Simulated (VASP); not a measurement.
A run of VASP 6.6.1:

File INCAR:

```
PREC = Accurate
ENCUT = 600
EDIFF = 1E-6
ISMEAR = 0
SIGMA = 0.1
LREAL = False
LASPH = True
NELM = 150
ALGO = Normal
ISIF = 3
LWAVE = False
LCHARG = False
ISPIN = 2
MAGMOM = 0 0.49 0 0 0 0 0
LORBIT = 11
LMAXMIX = 4
GGA = PE
IBRION = 2
NSW = 90
EDIFFG = -0.04
```

KPOINTS

```
regular mesh
0
Gamma
  4 4 4
```

POSCAR

```
TeWS5
1.0
    4.2144291881      0.0000000000      0.0000000000
    0.0000000000      4.2144291881      0.0000000000
    0.0000000000      0.0000000000      7.4375617134
Te W S
1 1 5
Direct
    0.0000000000      0.0000000000      0.0000000000
    0.5000000000      0.5000000000      0.5000000000
    0.5000000000      0.5000000000      0.0000000000
    0.5000000000      0.0000000000      0.6752981065
    0.0000000000      0.5000000000      0.6752981065
    0.5000000000      0.0000000000      0.3247018935
    0.0000000000      0.5000000000      0.3247018935
```

Potentials or basis: VASP PAW PBE potentials, release 64 (Te, W_sv, S).

Launch:

```bash
$ cat potpaw_PBE.64/Te/POTCAR potpaw_PBE.64/W_sv/POTCAR potpaw_PBE.64/S/POTCAR > POTCAR
$ mpirun -np 1 vasp_std > vasp.out
```

Hardware: 1 thread of Intel(R) Xeon(R) Platinum 8124M CPU @ 3.00GHz (Skylake/Cascade Lake), with other jobs on the host.

Task: Estimate the wall time of this run.

Result: Run time: 5 min on 1 thread of Intel(R) Xeon(R) Platinum 8124M CPU @ 3.00GHz (Skylake/Cascade Lake) (shared host), peak memory 0.41 GiB. Counts: scf iterations 32, k points 18, ion steps 3.
